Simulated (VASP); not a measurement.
# SiSeS: single point with PBE+D3(BJ)

SiSeS, a slab with vacuum:

```xyz
6
Lattice="3.3749 0.0000 0.0000 -1.6875 2.9228 0.0000 0.0000 0.0000 23.0209" Properties=species:S:1:pos:R:3 pbc="T T T"
Si    0.0000    0.0000    5.9569
Si    0.0000    0.0000   13.3039
S     0.0000    1.9485    7.2604
S     0.0000    1.9485   12.0004
Se    1.6875    0.9743    4.5000
Se    1.6875    0.9743   14.7609
```

```
Program             : VASP 6.6.1
Task                : single point
Functional          : PBE
Dispersion          : D3(BJ)
Potentials or basis : VASP PAW PBE potentials, release 64 (Si, S, Se)
Cutoff              : 400 eV
k mesh              : 9 × 9 × 1
Occupations         : gaussian, width 0.05 eV
Spin                : no spin polarisation
```

```yaml
Largest_force: 0.046 eV/Å
Band_gap_on_the_k_mesh: 0.71 eV (least direct gap 1.46 eV)
Dispersion_energy_per_atom: -0.279 eV
```

Forces on the atoms (eV/Å):
```
Si   0.000  0.000  0.046
Si   0.000  0.000 -0.046
S    0.000  0.000  0.022
S    0.000  0.000 -0.022
Se   0.000  0.000 -0.016
Se   0.000  0.000  0.016
```

Levels at points of the mesh, in eV from the valence-band top:
| k point | band 12 | band 13 | band 14 | band 15 | band 16 | band 17 | band 18 | band 19 | band 20 | band 21 |
| --- | --- | --- | --- | --- | --- | --- | --- | --- | --- | --- |
| (0.00, 0.00, 0.00) | -1.25 | -0.03 | -0.03 | -0.03 | -0.03 | 2.69 | 2.82 | 3.95 | 3.97 | 4.55 |

Wall time 82 s on 1 thread of Intel Xeon 8481C (shared host), peak memory 0.3 GiB.

Caveat: semilocal functionals underestimate gaps, and a narrow one can read as zero.
